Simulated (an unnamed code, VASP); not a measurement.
# In2O3 in VASP and in the unnamed code

```
In O
1.0
     2.62548    1.51582    4.31326
    -2.62548    1.51582    4.31326
     0.00000   -3.03165    4.31326
In O
4 6
Direct
  0.36404 0.36404 0.36404
  0.13596 0.13596 0.13596
  0.63596 0.63596 0.63596
  0.86404 0.86404 0.86404
  0.54115 0.95885 0.25000
  0.25000 0.54115 0.95885
  0.95885 0.25000 0.54115
  0.45885 0.04115 0.75000
  0.75000 0.45885 0.04115
  0.04115 0.75000 0.45885
```

Alike in both runs: task relaxation of the atoms; functional LDA; k mesh 5 × 5 × 5; no spin polarisation.

```csv
,VASP,unnamed code
version,VASP 6.6.1,unnamed code
potentials or method,"VASP PAW LDA potentials, release 64 (In_d, O)","scalar-relativistic, plane waves, PAW"
plane-wave cutoff (eV),520,420
occupations,"gaussian, width 0.01 eV",fixed
valence electrons in the cell,88,88
```

```csv
,VASP,unnamed code,unnamed code less VASP
"gap on the k mesh at the Fermi level, each at its own relaxed structure (eV)",2.17,2.16,-0.007
```

LDA's correlation is that of Perdew and Zunger in VASP and of Perdew and Wang (1992) in the unnamed code. The unnamed code's warnings: stress scf threshold loose, structure snapped to symmetry.

Cost of the runs:

- unnamed code: 4.4 s of wall time on 8 threads of an Arm Neoverse V1, started by `dft run input.yaml --threads 8 --pin off --max-ram 18432MiB --backend cpu --events-out ev --progress --plain --runs-dir out`.

Each run was timed once on a host shared with other jobs, which can slow it. The unnamed code's time covers its whole relaxation, of 4 steps. The unnamed code was a development build.
